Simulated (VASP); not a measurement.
Runs of VASP 6.6.1 on Cr. The structure is that of space group Im-3m (No. 229), or close to it. The cells are those of the table. 

```tsv
task	cell	cutoff (eV)	gap on the mesh (eV)	pressure (GPa)
single point	a = 2.774, b = 2.774, c = 2.796 Å, 2 atoms	520	none	2.2
single point	a = 2.774, b = 2.774, c = 2.795 Å, 2 atoms	520	none	(a)
single point	a = 2.802, b = 2.802, c = 2.781 Å, 2 atoms	520	none	-2.1
relaxation of volume and atoms at fixed shape	relaxed from a = 2.884 Å, 2 atoms	600	none	0.1
single point	a = 2.788 Å, 2 atoms	520	none	0.1
single point	a = 2.802, b = 2.802, c = 2.780 Å, 2 atoms	520	none	-2.1
```

Alike in all rows: level LDA; potentials or basis VASP PAW LDA potentials, release 64 (Cr_pv); no spin polarisation; k mesh 18 × 18 × 18; smearing methfessel-paxton 0.1 eV.

Q: Fill in the values left out.

A: (a) 2.3.

Caveats: the run has no spin polarisation.

A gap of «none» marks levels without a gap at the run's occupations.

Wall time of the runs with 2 atoms in the input: LDA single point (5 runs), 23 to 93 s each; LDA cell relaxation, 94 s. They ran on one MPI rank of Intel Xeon 6975P-C (Granite Rapids). This isn't a like-for-like benchmark. The hosts were shared with other jobs, which can slow a run.
